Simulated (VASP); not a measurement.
A run of VASP 6.6.1 is set up as follows.

POSCAR

```
NaH20BrO10
1.0
    7.2329760000      0.0000000000      0.0000000000
    0.0000000000      7.2329760000      0.0000000000
    0.0000000000      0.0000000000      7.2329760000
O H Na Br
10 20 1 1
Direct
    0.0105765594      1.0905607872      0.9434290947
   -0.0001106045      0.0398314608      0.4397774858
    0.3014112034      0.3428879067      0.2173794023
    0.6932139689      0.2534917854      0.4552482961
   -0.0056270061      0.6076890066      0.3504228412
    0.7001820551      0.4409111823      0.0432048993
    0.5670280117      0.8863571509      0.8498576520
    0.4687143992      0.5284685031      0.6187218097
    0.4177118796      0.2040377294      0.8691304935
    0.9016344033      0.6925918184      0.8164136035
    0.1350481462      1.1059624697      0.8959382694
   -0.0144891950      0.9554020365      0.9527475274
   -0.0407992505      0.1097473571      0.5466767759
    0.1138950274     -0.0131204638      0.4995592409
    0.3404684324      0.4597277801      0.1772852558
    0.3151123410      0.2550679001      0.1185404182
    0.6347179916      0.3593126813      0.5151130047
    0.5947621007      0.1871567112      0.3970841325
    0.0969863580      0.6792639710      0.2961021853
   -0.1171855126      0.6750333473      0.3377447955
    0.6284135327      0.5178366415      0.1265177708
    0.6070253793      0.3727096564     -0.0226601056
    0.5350909501      0.8222341675      0.9695455923
    0.6920802724      0.8636417430      0.8253172691
    0.5102325792      0.6248603618      0.6965459307
    0.3983422591      0.5765676535      0.5162743524
    0.4323393303      0.2985907875      0.7754207950
    0.4905449707      0.0842530101      0.8349813410
    0.9194970369      0.6549171461      0.6893428099
    0.8326448201      0.6004167579      0.8751999177
    0.9322165593      0.3011485176      0.2421409942
    0.4421416579      0.7635722834      0.2468140362
```

The input INCAR.step1:

```
ALGO = Normal
EDIFF = 1E-4
ENCUT = 520
GGA = PE
ISMEAR = -1
LASPH = True
LCHARG = False
LREAL = Auto
LWAVE = True
NBANDS = 69
NELM = 80
PREC = Accurate
SIGMA = 0.02
```

INCAR.step2

```
ALGO = Normal
EDIFF = 1E-6
ENCUT = 520
ISIF = 2
ISMEAR = -1
ISTART = 1
IVDW = 12
LASPH = True
LCHARG = True
LELF = True
LMIXTAU = True
LREAL = Auto
LVHAR = True
LWAVE = False
METAGGA = R2SCAN
NBANDS = 69
NELM = 80
PREC = Accurate
SIGMA = 0.02
VDW_A1 = 0.49484001
VDW_A2 = 5.73083694
VDW_S6 = 1.0
VDW_S8 = 0.78981345
```

The input KPOINTS:

```
k-points
0
Gamma
  1 1 1
```

Potentials or basis: VASP PAW PBE potentials, release 64 (O, H, Na_pv, Br).

Command:

```bash
$ cat potpaw_PBE.64/O/POTCAR potpaw_PBE.64/H/POTCAR potpaw_PBE.64/Na_pv/POTCAR potpaw_PBE.64/Br/POTCAR > POTCAR
$ cp INCAR.step1 INCAR
$ mpirun -np 1 vasp_gam > vasp.out
$ cp INCAR.step2 INCAR
$ mpirun -np 1 vasp_gam > vasp.out
```

Task: Predict the largest force.

Result: 2.559 eV/Å.

Task: Predict the band gap on the k mesh.

Result: 4.57 eV.

Task: Estimate the dispersion energy per atom.

Result: -0.020 eV.

Stress tensor (GPa, compression positive):
```
-0.15 -0.15 -0.44
-0.15  0.03 -0.06
-0.44 -0.06 -0.47
```

Caveat: the k points lie up to 0.87 Å⁻¹ apart; the PAW data sets were made with another functional, which shifts forces and pressure a little.

The r2SCAN+D3(BJ) single point behind this (32 atoms in its input) took 2.8 min of wall time on one MPI rank of Intel Xeon Platinum 8559C (Emerald Rapids). The host was shared with other jobs.
